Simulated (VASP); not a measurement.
# Be2ZnSe (R-3m) in VASP: single point with PBE

Aim: the single point of Be2ZnSe with PBE.

All numbers are computed with VASP 6.6.1; they aren't measurements. Logs are shortened: lines on timing, memory, paths and dates and some standing lists are left out, and cuts for length are marked.

## 1. The cell of the first run

It takes space group R-3m (No. 166, trigonal). Conventional cell: a = 3.354 Å, b = 3.354 Å, c = 17.868 Å, α = 90.00°, β = 90.00°, γ = 120.00°. Be (site symmetry 3m) has 3 Se at 2.36 Å and 3 Zn at 2.53 Å within 3.1 Å. Within 3.4 Å of Zn (site symmetry -3m) lie 6 Be at 2.53 Å and 6 Zn at 3.35 Å. Within 3.1 Å of Se (site symmetry -3m) lie 6 Be at 2.36 Å.

The cell was generated, and may not be a known phase.

## 2. Single point, PBE

INCAR

```
PREC = Accurate
ENCUT = 600
EDIFF = 1E-6
ISMEAR = 0
SIGMA = 0.2
LREAL = False
LASPH = True
NELM = 120
ALGO = Normal
ISIF = 2
LWAVE = False
LCHARG = False
GGA = PE
NBANDS = 19
GGA_COMPAT = False
```

KPOINTS

```
regular mesh
0
Gamma
  7 7 7
```

POSCAR

```
Be2ZnSe
1.0
    1.6770787950      0.9682618919      5.9560909350
   -1.6770787950      0.9682618919      5.9560909350
    0.0000000000     -1.9365237893      5.9560909341
Be Zn Se
2 1 1
Direct
    0.2424171266      0.2424171266      0.2424171266
    0.7575828734      0.7575828734      0.7575828734
    0.0000000000      0.0000000000      0.0000000000
    0.5000000000      0.5000000000      0.5000000000
```

Potentials or basis: VASP PAW PBE potentials, release 64 (Be, Zn, Se).

Run with:

```console
cat potpaw_PBE.64/Be/POTCAR potpaw_PBE.64/Zn/POTCAR potpaw_PBE.64/Se/POTCAR > POTCAR
mpirun -np 1 vasp_std > vasp.out
```

OUTCAR:

```text
PREC = Accurate
   ENCUT = 600
   EDIFF = 1E-6
   ISMEAR = 0
   LREAL = False
   LASPH = True
   NELM = 120
   ISIF = 2
   GGA = PE

 ion  position               nearest neighbor table
   1  0.242  0.242  0.242-   4 2.36   4 2.36   4 2.36   3 2.53   3 2.53   3 2.53
   2  0.758  0.758  0.758-   4 2.36   4 2.36   4 2.36   3 2.53   3 2.53   3 2.53
   3  0.000  0.000  0.000-   2 2.53   1 2.53   2 2.53   2 2.53   1 2.53   1 2.53
   4  0.500  0.500  0.500-   1 2.36   2 2.36   1 2.36   1 2.36   2 2.36   2 2.36

  LATTYP: Found a trigonal (rhomboedric) cell.
 ALAT       =     6.2629979724
 COS(alpha) =     0.8565923269

  Lattice vectors:

 A1 = (   1.6770787950,   0.9682618919,   5.9560909350)
 A2 = (  -1.6770787950,   0.9682618919,   5.9560909350)
 A3 = (   0.0000000000,  -1.9365237893,   5.9560909341)

Analysis of symmetry for initial positions (statically):
=====================================================================
 Subroutine PRICEL returns:
 Original cell was already a primitive cell.

 Routine SETGRP: Setting up the symmetry group for a
 trigonal (rhombohedral) supercell.

 Subroutine GETGRP returns: Found 12 space group operations
 (whereof 12 operations were pure point group operations)
 out of a pool of 12 trial point group operations.

The static configuration has the point symmetry D_3d.

Analysis of symmetry for dynamics (positions and initial velocities):
=====================================================================
 Subroutine PRICEL returns:
 Original cell was already a primitive cell.

 Routine SETGRP: Setting up the symmetry group for a
 trigonal (rhombohedral) supercell.

 Subroutine GETGRP returns: Found 12 space group operations
 (whereof 12 operations were pure point group operations)
 out of a pool of 12 trial point group operations.

The dynamic configuration has the point symmetry D_3d.

 Subroutine INISYM returns: Found 12 space group operations
 (whereof 12 operations are pure point group operations),
 and found     1 'primitive' translations

----------------------------------------------------------------------------------------

                                     Primitive cell

  volume of cell :      58.0308

  direct lattice vectors                    reciprocal lattice vectors
     1.677078795  0.968261892  5.956090935     0.298137453  0.172129739  0.055965118
    -1.677078795  0.968261892  5.956090935    -0.298137453  0.172129739  0.055965118
     0.000000000 -1.936523789  5.956090934     0.000000000 -0.344259477  0.055965118

  length of vectors
     6.262997972  6.262997972  6.262997972     0.348778844  0.348778844  0.348778844

  position of ions in fractional coordinates (direct lattice)
     0.242417127  0.242417127  0.242417127
     0.757582873  0.757582873  0.757582873
     0.000000000  0.000000000  0.000000000
     0.500000000  0.500000000  0.500000000

  ion indices of the primitive-cell ions
   primitive index   ion index
                 1           1
                 2           2
                 3           3
                 4           4

----------------------------------------------------------------------------------------

 KPOINTS: regular mesh

Automatic generation of k-mesh.
 Grid dimensions read from file:
 generate k-points for:    7    7    7

 Generating k-lattice:

  Cartesian coordinates                     Fractional coordinates (reciprocal lattice)
     0.042591065  0.024589963  0.007995017     0.142857143  0.000000000  0.000000000
    -0.042591065  0.024589963  0.007995017     0.000000000  0.142857143  0.000000000
     0.000000000 -0.049179925  0.007995017     0.000000000  0.000000000  0.142857143

  Length of vectors
     0.049825549  0.049825549  0.049825549

  Shift w.r.t. Gamma in fractional coordinates (k-lattice)
     0.000000000  0.000000000  0.000000000

 Subroutine IBZKPT returns following result:
 ===========================================

 Found     44 irreducible k-points:

 Following reciprocal coordinates:
            Coordinates               Weight
  0.000000  0.000000  0.000000      1.000000
  0.142857 -0.000000 -0.000000      6.000000
  0.285714  0.000000  0.000000      6.000000
  0.428571 -0.000000 -0.000000      6.000000
  0.142857  0.142857 -0.000000      6.000000
  0.285714  0.142857 -0.000000     12.000000
[... 16 lines left out ...]
  0.285714  0.285714  0.142857      6.000000
  0.428571  0.285714  0.142857     12.000000
 [... further k-points ...]
   k-points           NKPTS =     44   k-points in BZ     NKDIM =     44   number of bands    NBANDS=     19
   number of dos      NEDOS =    301   number of ions     NIONS =      4
   total plane-waves  NPLWV = 125000
   dimension x,y,z NGX =    50 NGY =   50 NGZ =   50
   dimension x,y,z NGXF=   100 NGYF=  100 NGZF=  100
   ions per type =               2   1   1
   NGX,Y,Z   is equivalent  to a cutoff of  13.27, 13.27, 13.27 a.u.
   NGXF,Y,Z  is equivalent  to a cutoff of  26.54, 26.54, 26.54 a.u.
 SYSTEM =  unknown system
   PREC   = accura    normal or accurate (medium, high low for compatibility)
   ISTART =      0    job   : 0-new  1-cont  2-samecut
   ICHARG =      2    charge: 1-file 2-atom 10-const
   ISPIN  =      1    spin polarized calculation?
   LNONCOLLINEAR =      F non collinear calculations
   LSORBIT =      F    spin-orbit coupling
   LASPH  =      T    aspherical Exc in radial PAW
   ENCUT  =  600.0 eV  44.10 Ry    6.64 a.u.  12.51 12.51 12.51*2*pi/ulx,y,z
   NELM   =    120;   NELMIN=  2; NELMDL= -5     # of ELM steps
   EDIFF  = 0.1E-05   stopping-criterion for ELM
   LREAL  =      F    real-space projection
   EDIFFG = 0.1E-04   stopping-criterion for IOM
   NSW    =      0    number of steps for IOM
   IBRION =     -1    ionic relax: 0-MD 1-quasi-New 2-CG
   NFREE  =      0    steps in history (QN), initial steepest desc. (CG)
   ISIF   =      2    stress and relaxation
   ISYM   =      2    0-nonsym 1-usesym 2-fastsym
   POTIM  = 0.5000    time-step for ionic-motion
   TEBEG  =    0.0;   TEEND  =   0.0 temperature during run
   PSTRESS=    0.0 pullay stress
   NELECT =      22.0000    total number of electrons
   NUPDOWN=      -1.0000    fix difference up-down
   EMIN   =  10.00;   EMAX   =-10.00  energy-range for DOS
   EFERMI =   0.00;   METHOD = LEGACY
   ISMEAR =     0;   SIGMA  =   0.20  broadening in eV -4-tet -1-fermi 0-gaus
   EFERMI_NEDOS =   21; number of points for ismear=-14 and -15
   IALGO  =     38    algorithm
   IMIX   =      4    mixing-type and parameters
     AMIX     =   0.40;   BMIX     =  1.00
     AMIX_MAG =   1.60;   BMIX_MAG =  1.00
  volume/ion in A,a.u.               =      14.51        97.90
  Fermi-wavevector in a.u.,A,eV,Ry     =   1.184848  2.239039 19.100751  1.403866
  Thomas-Fermi vector in A             =   2.321054
   LORBIT       =      0    0 simple, 1 ext, 2 COOP (PROOUT), +10 PAW based schemes
   GGA     = PE    functional components
   LHFCALC =     F    Hartree Fock is set to
   AEXX    =    0.0000 exact exchange contribution
   IVDW    =     0    specifies the selected vdW correction
   LEPSILON=     F    determine dielectric tensor
   LRPA    =     F    only Hartree local field effects (RPA)
 non-spin polarized calculation
 Gauss-broadening in eV      SIGMA  =   0.20
  energy-cutoff  :      600.00
  volume of cell :       58.03
 maximum number of plane-waves:      1968
 NGX is ok and might be reduce to    50
   NGX = 25   NGY = 25   NGZ = 25

 number of electron      22.0000000 magnetization

 Free energy of the ion-electron system (eV)
  ---------------------------------------------------
  ext. energy  EPLUGINS =         0.00000000
  ---------------------------------------------------
  free energy    TOTEN  =       -11.09484421 eV

  energy without entropy =      -11.06889800  energy(sigma->0) =      -11.08187111

 E-fermi :   4.6363     XC(G=0): -10.3216

 val. band max:        4.6038807605   @ k =   0.2857   0.0000   0.0000
 cond. band min:       4.6477840546   @ k =   0.4286   0.4286   0.1429
 fundamental gap:      0.0439032941
 Fermi energy:         4.6362847492

 k-point     1 :       0.0000    0.0000    0.0000
  band No.  band energies     occupation
      1     -11.0467      2.00000
      2      -2.8146      2.00000
      3      -2.4707      2.00000
      4      -2.4707      2.00000
      5      -2.4644      2.00000
      6      -2.3691      2.00000
[... 11 lines left out ...]
     18      12.8702      0.00000
     19      14.3554      0.00000

 k-point     2 :       0.1429   -0.0000   -0.0000
  band No.  band energies     occupation
      1     -10.7970      2.00000
      2      -2.6878      2.00000
      3      -2.6071      2.00000
      4      -2.4706      2.00000
      5      -2.4480      2.00000
      6      -2.3630      2.00000
[... 11 lines left out ...]
     18      12.3019      0.00000
     19      13.5710      0.00000

 k-point     3 :       0.2857    0.0000    0.0000
  band No.  band energies     occupation
      1     -10.1229      2.00000
      2      -2.7218      2.00000
      3      -2.6100      2.00000
      4      -2.4822      2.00000
      5      -2.4472      2.00000
      6      -2.2969      2.00000
[... 11 lines left out ...]
     18      13.1672      0.00000
     19      14.2511      0.00000

 k-point     4 :       0.4286   -0.0000   -0.0000
  band No.  band energies     occupation
      1      -9.3811      2.00000
      2      -3.2163      2.00000
      3      -2.7414      2.00000
      4      -2.6199      2.00000
      5      -2.4663      2.00000
      6      -2.2219      2.00000
[... 407 lines left out ...]
     18      12.7619      0.00000
     19      13.9730      0.00000

 k-point    23 :       0.2857    0.2857    0.1429
  band No.  band energies     occupation
      1     -10.7854      2.00000
      2      -3.3130      2.00000
      3      -2.5603      2.00000
      4      -2.4956      2.00000
      5      -2.4472      2.00000
      6      -2.3993      2.00000
[... 11 lines left out ...]
     18      12.9510      0.00000
     19      13.7797      0.00000

 k-point    24 :       0.4286    0.2857    0.1429
  band No.  band energies     occupation
      1     -10.3194      2.00000
      2      -2.9358      2.00000
      3      -2.5559      2.00000
      4      -2.5104      2.00000
      5      -2.4432      2.00000
      6      -2.4174      2.00000
[... 11 lines left out ...]
     18      12.7338      0.00000
     19      13.8514      0.00000

 [... further k-points ...]

------------------------ aborting loop because EDIFF is reached ----------------------------------------

  FORCE on cell =-STRESS in cart. coord.  units (eV):
  Direction    XX          YY          ZZ          XY          YZ          ZX
  --------------------------------------------------------------------------------------
  -------------------------------------------------------------------------------------
  Total       -0.0197260     -0.0197260      0.2211514      0.0000000     -0.0000000      0.0000000
  in kB       -0.5446169     -0.5446169      6.1057837      0.0000000     -0.0000000      0.0000000
  external PRESSURE =       1.6721833 kB  Pullay stress =       0.0000000 kB

 VOLUME and BASIS-vectors are now :
 -----------------------------------------------------------------------------
  energy-cutoff  :      600.00
  volume of cell :       58.03
      direct lattice vectors                 reciprocal lattice vectors
     1.677078795  0.968261892  5.956090935     0.298137453  0.172129739  0.055965118
    -1.677078795  0.968261892  5.956090935    -0.298137453  0.172129739  0.055965118
     0.000000000 -1.936523789  5.956090934     0.000000000 -0.344259477  0.055965118

 POSITION                                       TOTAL-FORCE (eV/Angst)
 -----------------------------------------------------------------------------------
      0.00000     -0.00000      4.33158         0.000000     -0.000000      0.023224
      0.00000     -0.00000     13.53670         0.000000      0.000000     -0.023224
      0.00000      0.00000      0.00000        -0.000000     -0.000000     -0.000000
      0.00000     -0.00000      8.93414         0.000000     -0.000000      0.000000
 -----------------------------------------------------------------------------------
    total drift:                               -0.000000     -0.000000     -0.000000

  FREE ENERGIE OF THE ION-ELECTRON SYSTEM (eV)
  ---------------------------------------------------
  free  energy   TOTEN  =       -11.0948442143 eV

  energy  without entropy=      -11.0688980029  energy(sigma->0) =      -11.08187111
```

Run time: 2.6 min. Hardware: 1 thread of Intel Xeon 8481C, shared host; peak memory 0.38 GiB.

What came out:

```yaml
Free_energy: -11.0948 eV
Pressure: 0.2 GPa
Largest_force: 0.023 eV/Å
Band_gap_on_the_k_mesh: zero (bands 11 and 12 overlap by 2.44 eV)
```

Forces on the atoms (eV/Å):
```
Be   0.000  0.000  0.023
Be   0.000  0.000 -0.023
Zn   0.000  0.000  0.000
Se   0.000  0.000  0.000
```

Stress tensor (GPa, compression positive):
```
-0.05  0.00  0.00
 0.00 -0.05  0.00
 0.00  0.00  0.61
```

The gap in the log of VASP goes by the Fermi energy; the results here count the filled bands.